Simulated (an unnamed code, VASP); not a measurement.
# One calculation of Fe2SiF4, two programs

```
Fe Si F
1.0
     0.00000    4.26328    4.26328
     4.26328    0.00000    4.26328
     4.26328    4.26328    0.00000
Fe Si F
4 2 8
Cartesian
  5.3291 5.3291 5.3291
  5.3291 3.1975 3.1975
  3.1975 3.1975 5.3291
  3.1975 5.3291 3.1975
  0.0000 0.0000 0.0000
  2.1316 2.1316 2.1316
  3.1378 3.1378 3.1378
  7.5204 5.2694 5.2694
  5.3888 5.3888 3.1378
  5.2694 7.5204 5.2694
  3.1378 5.3888 5.3888
  7.5204 7.5204 7.5204
  5.3888 3.1378 5.3888
  5.2694 5.2694 7.5204
```

Alike in both runs: task single point; functional r2SCAN; k mesh 7 × 7 × 7; no spin polarisation.

|  | VASP | unnamed code |
| --- | --- | --- |
| version | VASP 6.6.1 | unnamed code |
| potentials or method | VASP PAW PBE potentials, release 64 (Fe, Si, F), cutoff 520 eV | PAW plane waves |
| occupations | fermi-dirac, width 0.1 eV | fermi-dirac |
| valence electrons in the cell | 96 | 128 |

The unnamed code gave:

* pressure (GPa): 15.4
* rms of the force components (eV/Å): 0.532

Problem. Which values does VASP return?

Solution. Pressure (GPa): 15.9; rms of the force components (eV/Å): 0.580.

VASP's potentials were made for PBE, not for r2SCAN. Atom by atom the forces differ by 0.048 eV/Å (rms over components). VASP's potentials hold 96 valence electrons a cell and the unnamed code's 128, so a difference there can come from the potentials and not from the codes.
